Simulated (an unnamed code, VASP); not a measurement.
**AlAs in VASP and in the unnamed code**

The input INCAR:

```
SYSTEM = AlAs
ALGO     = Normal         ! electronic algorithm
EDIFF    = 1E-6           ! SCF threshold, eV
ENCUT    = 500            ! plane-wave cutoff, eV
GGA      = CA             ! functional
GGA_COMPAT= .FALSE.      
ISIF     = 2              ! what is computed and relaxed
ISMEAR   = -1             ! smearing method
LASPH    = .TRUE.         ! aspherical terms in the spheres
LCHARG   = .FALSE.        ! write CHGCAR
LREAL    = .FALSE.        ! projectors in reciprocal space
LWAVE    = .FALSE.        ! write WAVECAR
NBANDS   = 11             ! bands
NELM     = 120            ! most SCF steps
PREC     = Accurate       ! precision mode
SIGMA    = 0.05           ! smearing width, eV
```

KPOINTS

```
k-points
0
G
  8 8 8
  0 0 0
```

The input POSCAR:

```
AlAs
1.0
    0.0000000000      2.8304000000      2.8304000000
    2.8304000000      0.0000000000      2.8304000000
    2.8304000000      2.8304000000      0.0000000000
As Al
1 1
Direct
    0.7500000000      0.7500000000      0.7500000000
    0.0000000000      0.0000000000      0.0000000000
```

The input input.yaml:

```yaml
crystal:
  lattice:
    - [0.0, 2.8304, 2.8304]
    - [2.8304, 0.0, 2.8304]
    - [2.8304, 2.8304, 0.0]
  atoms:
    - { symbol: As, position: [0.75, 0.75, 0.75] }
    - { symbol: Al, position: [0.0, 0.0, 0.0] }
hamiltonian:
  xc: lda
  pseudopotentials: { kind: paw, xc_functional: lda, accuracy: standard }
kpoints:
  mp_grid: { grid: [8, 8, 8] }
scf:
  occupations: { method: fermi_dirac, width: 0.05 }
output:
  forces: true
  stress: true
  eigenvalues: true
```

Alike in both runs: task single point; functional LDA; k mesh 8 × 8 × 8; occupations fermi-dirac, width 0.05 eV; no spin polarisation.

|  | VASP | unnamed code |
| --- | --- | --- |
| version | VASP 6.6.1 | unnamed code |
| potentials or method | VASP PAW LDA potentials, release 64 (As, Al) | JTH PAW LDA |
| plane-wave cutoff (eV) | 500 | 1350 |
| valence electrons in the cell | 8 | 18 |

|  | VASP | unnamed code | unnamed code less VASP |
| --- | --- | --- | --- |
| gap on the k mesh at the Fermi level (eV) | 1.34 | 1.35 | +0.013 |
| least direct gap on the mesh (eV) | 1.88 | 1.84 | -0.043 |
| pressure (GPa) | -0.9 | -1.3 | -0.42 |

LDA's correlation is that of Perdew and Zunger in VASP and of Perdew and Wang (1992) in the unnamed code. VASP's potentials hold 8 valence electrons a cell and the unnamed code's 18, so a difference there can come from the potentials and not from the codes.

Run times:

|  | VASP | unnamed code |
| --- | --- | --- |
| wall time | not given | 11 s |
| run on | 1 core | 2 threads |
| processor | Intel Xeon 8259CL | Intel Xeon at 2.5 GHz (Skylake/Cascade Lake) |
| launch command | `mpirun -np 1 vasp_std > vasp.out` | `dft run input.yaml --threads 2 --pin off --max-ram 5120MiB --backend cpu --events-out ev --progress --plain --runs-dir out` |

Each run was timed once on a shared host, so it is rough. A time includes anything else that the run computed. The unnamed code was a development build. These times show the scale of the cost.
